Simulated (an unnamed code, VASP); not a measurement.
Two plane-wave programs on Sr4HfO

```
Sr Hf O
1.0
     3.42438    0.00000    0.00000
    -1.71219    2.96560    0.00000
     0.00000    0.00000   13.57151
Sr Hf O
4 1 1
Direct
  0.66667 0.33333 0.62764
  0.00000 0.00000 0.87715
  0.00000 0.00000 0.12285
  0.66667 0.33333 0.37236
  0.00000 0.00000 0.50000
  0.66667 0.33333 0.00000
```

Change from the starting cell: species swapped into the NbWSe4 type (P-6m2, No. 187).

Alike in both runs: task relaxation of cell and atoms; functional PBE; k mesh 6 × 6 × 2; occupations gaussian, width 0.1 eV; no spin polarisation.

|  | VASP | unnamed code |
| --- | --- | --- |
| version | VASP 6.6.1 | unnamed code |
| potentials or method | VASP PAW PBE potentials, release 64 (Sr_sv, Hf_pv, O), cutoff 600 eV | scalar-relativistic, plane waves, PAW |
| valence electrons in the cell | 56 | 72 |

```tsv
	VASP	unnamed code	unnamed code less VASP
gap on the k mesh at the Fermi level, each at its own relaxed structure (eV)	none	none	-
relaxed volume (Å³/atom)	32.10	32.17	+0.072
relaxed cell length with the largest relative difference (Å)	3.715	3.718	+0.0029
```

A gap of «none» marks a metal or a gap that the smearing closes. VASP's potentials hold 56 valence electrons a cell and the unnamed code's 72, so a difference there can come from the potentials and not from the codes.

Neither program's run includes spin-orbit coupling. Noted on VASP's run: the volume moved by over 15 %.

Cost of the runs:

|  | VASP | unnamed code |
| --- | --- | --- |
| wall time | not given | 119 s |
| run on | 1 core | 1 thread |
| processor | Intel Xeon 6975P-C (Granite Rapids) | Intel Xeon at 2.7 GHz |
| launch command | `mpirun -np 1 vasp_std > vasp.out` | `dft run input.yaml --threads 1 --pin off --max-ram 2560MiB --backend cpu --events-out ev --progress --plain --runs-dir out` |

Each run was timed once on a shared host, so it is rough. The unnamed code's time covers its whole relaxation, of 11 steps. The unnamed code was a development build.
